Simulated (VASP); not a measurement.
A run of VASP 6.6.1 is set up as follows.

File INCAR:

```
SYSTEM = Sn
PREC = Accurate
ENCUT = 500
EDIFF = 1E-6
ISMEAR = 0
SIGMA = 0.1
LREAL = .False.
LASPH = .True.
NELM = 120
ALGO = Normal
ISIF = 2
LWAVE = .False.
LCHARG = .True.
GGA = CA
LELF = .True.
LVHAR = .True.
NBANDS = 21
GGA_COMPAT = .False.
```

The input KPOINTS:

```
Automatic mesh
0
Gamma
  12 12 12
  0 0 0
```

File POSCAR:

```
Sn
1.0
    0.0000000000      3.1810450160      3.1810450160
    3.1810450160      0.0000000000      3.1810450160
    3.1810450160      3.1810450160      0.0000000000
Sn
2
Direct
    0.5000000000      0.5000000000      0.5000000000
    0.7500000000      0.7500000000      0.7500000000
```

Potentials or basis: VASP PAW LDA potentials, release 64 (Sn_d).

The run is started by

```bash
$ cat potpaw_LDA.64/Sn_d/POTCAR > POTCAR
$ mpirun -np 1 vasp_std > vasp.out
```

Q: Predict the pressure.

A: 2.7 GPa.

Q: Predict the band gap on the k mesh.

A: Zero (bands 14 and 15 overlap by 0.06 eV).

Caveat: the cell differs from its parent crystal (strained); spin-orbit coupling is left out, which moves the levels of the heavy elements.

The LDA single point behind this (2 atoms in its input) needed 2.1 min of wall time on one MPI rank of Intel Xeon 8259CL. The host was shared with other jobs.
